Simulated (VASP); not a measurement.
# TaCl2F (P-3m1) in VASP: further runs, part 2 of 2

VASP 6.6.1.

## (3) Single point, PBE

This run uses another cell than the first one, of 17.16 Å³/atom.

File INCAR:

```
SYSTEM = TaCl2F
  PREC = Accurate
  ENCUT = 600
  EDIFF = 1E-6
  ISMEAR = 0
  SIGMA = 0.15
  LREAL = .False.
  LASPH = .True.
  NELM = 120
  ALGO = Normal
  ISIF = 2
  LWAVE = .False.
  LCHARG = .False.
  GGA = PE
  NBANDS = 24
  GGA_COMPAT = .False.
```

File KPOINTS:

```
regular mesh
0
Gamma
  3 3 4
  0 0 0
```

File POSCAR:

```
TaCl2F
1.0
    4.3610278437     -0.0000000023      0.0000000000
   -2.1805139198      3.7767609004      0.0000000000
    0.0000000000      0.0000000000      4.1681596382
Ta Cl F
1 2 1
Direct
    0.0000000000      0.0000000000      0.5000000000
    0.3333333333      0.6666666667      0.3063627882
    0.6666666667      0.3333333333      0.6936372118
    0.0000000000      0.0000000000      0.0000000000
```

Potentials or basis: VASP PAW PBE potentials, release 64 (Ta_pv, Cl, F).

Command:

```console
$ cat potpaw_PBE.64/Ta_pv/POTCAR potpaw_PBE.64/Cl/POTCAR potpaw_PBE.64/F/POTCAR > POTCAR
$ mpirun -np 1 vasp_std > vasp.out
```

OUTCAR:

```text
SYSTEM = TaCl2F
   PREC = Accurate
   ENCUT = 600
   EDIFF = 1E-6
   ISMEAR = 0
   LREAL = .False.
   LASPH = .True.
   NELM = 120
   ISIF = 2
   GGA = PE

 ion  position               nearest neighbor table
   1  0.000  0.000  0.500-   4 2.08   4 2.08   2 2.64   3 2.64   2 2.64   3 2.64   3 2.64   2 2.64

   2  0.333  0.667  0.306-   1 2.64   1 2.64   1 2.64
   3  0.667  0.333  0.694-   1 2.64   1 2.64   1 2.64
   4  0.000  0.000  0.000-   1 2.08   1 2.08

  LATTYP: Found a hexagonal cell.
 ALAT       =     4.3610278437
 C/A-ratio  =     0.9557745989

  Lattice vectors:

 A1 = (   4.3610278437,  -0.0000000023,   0.0000000000)
 A2 = (  -2.1805139198,   3.7767609004,   0.0000000000)
 A3 = (   0.0000000000,   0.0000000000,   4.1681596382)

Analysis of symmetry for initial positions (statically):
=====================================================================
 Subroutine PRICEL returns:
 Original cell was already a primitive cell.

 Routine SETGRP: Setting up the symmetry group for a
 hexagonal supercell.

 Subroutine GETGRP returns: Found 12 space group operations
 (whereof 12 operations were pure point group operations)
 out of a pool of 24 trial point group operations.

The static configuration has the point symmetry D_3d.

Analysis of symmetry for dynamics (positions and initial velocities):
=====================================================================
 Subroutine PRICEL returns:
 Original cell was already a primitive cell.

 Routine SETGRP: Setting up the symmetry group for a
 hexagonal supercell.

 Subroutine GETGRP returns: Found 12 space group operations
 (whereof 12 operations were pure point group operations)
 out of a pool of 24 trial point group operations.

The dynamic configuration has the point symmetry D_3d.

 Subroutine INISYM returns: Found 12 space group operations
 (whereof 12 operations are pure point group operations),
 and found     1 'primitive' translations

----------------------------------------------------------------------------------------

                                     Primitive cell

  volume of cell :      68.6519

  direct lattice vectors                    reciprocal lattice vectors
     4.361027844 -0.000000002  0.000000000     0.229303741  0.132388577  0.000000000
    -2.180513920  3.776760900  0.000000000     0.000000000  0.264777153  0.000000000
     0.000000000  0.000000000  4.168159638     0.000000000  0.000000000  0.239914036

  length of vectors
     4.361027844  4.361027844  4.168159638     0.264777153  0.264777153  0.239914036

  position of ions in fractional coordinates (direct lattice)
     0.000000000  0.000000000  0.500000000
     0.333333333  0.666666667  0.306362788
     0.666666667  0.333333333  0.693637212
     0.000000000  0.000000000  0.000000000

  ion indices of the primitive-cell ions
   primitive index   ion index
                 1           1
                 2           2
                 3           3
                 4           4

----------------------------------------------------------------------------------------

 KPOINTS: regular mesh

Automatic generation of k-mesh.
 Grid dimensions read from file:
 generate k-points for:    3    3    4

 Generating k-lattice:

  Cartesian coordinates                     Fractional coordinates (reciprocal lattice)
     0.076434580  0.044129526  0.000000000     0.333333333 -0.000000000  0.000000000
     0.000000000  0.088259051  0.000000000    -0.000000000  0.333333333  0.000000000
     0.000000000  0.000000000  0.059978509     0.000000000  0.000000000  0.250000000

  Length of vectors
     0.088259051  0.088259051  0.059978509

  Shift w.r.t. Gamma in fractional coordinates (k-lattice)
     0.000000000  0.000000000  0.000000000

 Subroutine IBZKPT returns following result:
 ===========================================

 Found     10 irreducible k-points:

 Following reciprocal coordinates:
            Coordinates               Weight
  0.000000  0.000000  0.000000      1.000000
  0.333333  0.000000  0.000000      6.000000
  0.333333  0.333333  0.000000      2.000000
  0.000000  0.000000  0.250000      2.000000
  0.333333  0.000000  0.250000      6.000000
 -0.000000  0.333333  0.250000      6.000000
  0.333333  0.333333  0.250000      4.000000
  0.000000  0.000000  0.500000      1.000000
  0.333333  0.000000  0.500000      6.000000
  0.333333  0.333333  0.500000      2.000000
   k-points           NKPTS =     10   k-points in BZ     NKDIM =     10   number of bands    NBANDS=     24
   number of dos      NEDOS =    301   number of ions     NIONS =      4
   total plane-waves  NPLWV =  46656
   dimension x,y,z NGX =    36 NGY =   36 NGZ =   36
   dimension x,y,z NGXF=    72 NGYF=   72 NGZF=   72
   ions per type =               1   2   1
   NGX,Y,Z   is equivalent  to a cutoff of  13.72, 13.72, 14.36 a.u.
   NGXF,Y,Z  is equivalent  to a cutoff of  27.45, 27.45, 28.72 a.u.
 SYSTEM =  TaCl2F
   PREC   = accura    normal or accurate (medium, high low for compatibility)
   ISTART =      0    job   : 0-new  1-cont  2-samecut
   ICHARG =      2    charge: 1-file 2-atom 10-const
   ISPIN  =      1    spin polarized calculation?
   LNONCOLLINEAR =      F non collinear calculations
   LSORBIT =      F    spin-orbit coupling
   LASPH  =      T    aspherical Exc in radial PAW
   ENCUT  =  600.0 eV  44.10 Ry    6.64 a.u.   8.71  8.71  8.32*2*pi/ulx,y,z
   NELM   =    120;   NELMIN=  2; NELMDL= -5     # of ELM steps
   EDIFF  = 0.1E-05   stopping-criterion for ELM
   LREAL  =      F    real-space projection
   EDIFFG = 0.1E-04   stopping-criterion for IOM
   NSW    =      0    number of steps for IOM
   IBRION =     -1    ionic relax: 0-MD 1-quasi-New 2-CG
   NFREE  =      0    steps in history (QN), initial steepest desc. (CG)
   ISIF   =      2    stress and relaxation
   ISYM   =      2    0-nonsym 1-usesym 2-fastsym
   POTIM  = 0.5000    time-step for ionic-motion
   TEBEG  =    0.0;   TEEND  =   0.0 temperature during run
   PSTRESS=    0.0 pullay stress
   NELECT =      32.0000    total number of electrons
   NUPDOWN=      -1.0000    fix difference up-down
   EMIN   =  10.00;   EMAX   =-10.00  energy-range for DOS
   EFERMI =   0.00;   METHOD = LEGACY
   ISMEAR =     0;   SIGMA  =   0.15  broadening in eV -4-tet -1-fermi 0-gaus
   EFERMI_NEDOS =   21; number of points for ismear=-14 and -15
   IALGO  =     38    algorithm
   IMIX   =      4    mixing-type and parameters
     AMIX     =   0.40;   BMIX     =  1.00
     AMIX_MAG =   1.60;   BMIX_MAG =  1.00
  volume/ion in A,a.u.               =      17.16       115.82
  Fermi-wavevector in a.u.,A,eV,Ry     =   1.269328  2.398682 21.921626  1.611194
  Thomas-Fermi vector in A             =   2.402375
   LORBIT       =      0    0 simple, 1 ext, 2 COOP (PROOUT), +10 PAW based schemes
   GGA     = PE    functional components
   LHFCALC =     F    Hartree Fock is set to
   AEXX    =    0.0000 exact exchange contribution
   IVDW    =     0    specifies the selected vdW correction
   LEPSILON=     F    determine dielectric tensor
   LRPA    =     F    only Hartree local field effects (RPA)
 non-spin polarized calculation
 Gauss-broadening in eV      SIGMA  =   0.15
  energy-cutoff  :      600.00
  volume of cell :       68.65
 maximum number of plane-waves:      2303
 NGX is ok and might be reduce to    36
   NGX = 17   NGY = 17   NGZ = 17

 number of electron      31.9999998 magnetization

 Free energy of the ion-electron system (eV)
  ---------------------------------------------------
  ext. energy  EPLUGINS =         0.00000000
  ---------------------------------------------------
  free energy    TOTEN  =       -21.99219003 eV

  energy without entropy =      -21.93328634  energy(sigma->0) =      -21.96273819

 E-fermi :   5.7246     XC(G=0): -10.3362

 val. band max:        5.6831312247   @ k =  -0.0000   0.3333   0.2500
 cond. band min:       5.7503842535   @ k =  -0.0000   0.3333   0.2500
 fundamental gap:      0.0672530288
 Fermi energy:         5.7246444580

 k-point     1 :       0.0000    0.0000    0.0000
  band No.  band energies     occupation
      1     -30.6659      2.00000
      2     -30.6043      2.00000
      3     -30.6043      2.00000
      4     -20.3034      2.00000
      5     -12.5467      2.00000
      6     -10.7826      2.00000
[... 259 lines left out ...]
     23      13.7634      0.00000
     24      13.7634      0.00000

------------------------ aborting loop because EDIFF is reached ----------------------------------------

  FORCE on cell =-STRESS in cart. coord.  units (eV):
  Direction    XX          YY          ZZ          XY          YZ          ZX
  --------------------------------------------------------------------------------------
  -------------------------------------------------------------------------------------
  Total       -0.0078279     -0.0078279      0.4171289     -0.0000000      0.0000000     -0.0000000
  in kB       -0.1826856     -0.1826856      9.7348258     -0.0000000      0.0000000     -0.0000000
  external PRESSURE =       3.1231515 kB  Pullay stress =       0.0000000 kB

 VOLUME and BASIS-vectors are now :
 -----------------------------------------------------------------------------
  energy-cutoff  :      600.00
  volume of cell :       68.65
      direct lattice vectors                 reciprocal lattice vectors
     4.361027844 -0.000000002  0.000000000     0.229303741  0.132388577  0.000000000
    -2.180513920  3.776760900  0.000000000     0.000000000  0.264777153  0.000000000
     0.000000000  0.000000000  4.168159638     0.000000000  0.000000000  0.239914036

 POSITION                                       TOTAL-FORCE (eV/Angst)
 -----------------------------------------------------------------------------------
      0.00000      0.00000      2.08408        -0.000000      0.000000     -0.000000
      0.00000      2.51784      1.27697         0.000000      0.000000     -0.007976
      2.18051      1.25892      2.89119        -0.000000     -0.000000      0.007976
      0.00000      0.00000      0.00000        -0.000000      0.000000     -0.000000
 -----------------------------------------------------------------------------------
    total drift:                                0.000000      0.000000      0.000000

  FREE ENERGIE OF THE ION-ELECTRON SYSTEM (eV)
  ---------------------------------------------------
  free  energy   TOTEN  =       -21.9921900326 eV

  energy  without entropy=      -21.9332863406  energy(sigma->0) =      -21.96273819
```

OSZICAR:

```text
N       E                     dE             d eps       ncg     rms          rms(c)
DAV:   1     0.248069930675E+03    0.24807E+03   -0.17317E+04   480   0.141E+03
DAV:   2    -0.115289817832E+02   -0.25960E+03   -0.24788E+03   664   0.335E+02
DAV:   3    -0.237312100774E+02   -0.12202E+02   -0.12005E+02   608   0.685E+01
DAV:   4    -0.238641095210E+02   -0.13290E+00   -0.13283E+00   560   0.803E+00
DAV:   5    -0.238665571863E+02   -0.24477E-02   -0.24474E-02   624   0.106E+00    0.150E+01
DAV:   6    -0.220085196605E+02    0.18580E+01   -0.50697E+00   536   0.184E+01    0.740E+00
DAV:   7    -0.219951376569E+02    0.13382E-01   -0.25907E-01   600   0.383E+00    0.438E+00
DAV:   8    -0.219935843320E+02    0.15533E-02   -0.58728E-02   560   0.171E+00    0.332E-01
DAV:   9    -0.219921262026E+02    0.14581E-02   -0.11891E-02   608   0.921E-01    0.286E-01
DAV:  10    -0.219921574394E+02   -0.31237E-04   -0.14273E-03   552   0.334E-01    0.807E-02
DAV:  11    -0.219921859867E+02   -0.28547E-04   -0.28921E-04   560   0.989E-02    0.272E-02
DAV:  12    -0.219921892684E+02   -0.32817E-05   -0.14573E-05   560   0.279E-02    0.152E-02
DAV:  13    -0.219921900326E+02   -0.76413E-06   -0.49647E-06   544   0.144E-02
   1 F= -.21992190E+02 E0= -.21962738E+02  d E =-.589037E-01
```

stdout:

```text
POSCAR found type information on POSCAR TaClF
 POSCAR found :  3 types and       4 ions
 scaLAPACK will be used
 LDA part: xc-table for (Slater+PW92), standard interpolation
 POSCAR, INCAR and KPOINTS ok, starting setup
 FFT: planning ... GRIDC
 FFT: planning ... GRID_SOFT
 FFT: planning ... GRID
 WAVECAR not read
 entering main loop
```

Wall time 10 s (1 thread of Intel Xeon 8481C, shared host); peak memory 0.22 GiB.

Results:

- Free energy: -21.9922 eV
- Pressure: 0.3 GPa
- Largest force: 0.008 eV/Å
- Band gap on the k mesh: zero (bands 16 and 17 overlap by 1.13 eV)

Forces on the atoms (eV/Å):
```
Ta   0.000  0.000  0.000
Cl   0.000  0.000 -0.008
Cl   0.000  0.000  0.008
F    0.000  0.000  0.000
```

Stress tensor (GPa, compression positive):
```
-0.02  0.00  0.00
 0.00 -0.02  0.00
 0.00  0.00  0.97
```

Levels at points of the mesh, in eV from the Fermi level:
```tsv
k point	band 12	band 13	band 14	band 15	band 16	band 17	band 18	band 19	band 20	band 21
(0.00, 0.00, 0.00)	-6.01	-4.23	-4.23	-3.93	-0.64	-0.64	1.99	2.65	2.65	2.79
(0.00, 0.00, 0.50)	-5.63	-5.45	-4.92	-4.92	0.45	0.45	2.98	2.98	3.04	4.98
```

Caveat: the k points lie up to 0.55 Å⁻¹ apart, too coarse for converged energies and pressures of a metal; spin-orbit coupling is left out, which moves the levels of the heavy elements.

The gap in the log of VASP goes by the Fermi energy; the results here count the filled bands.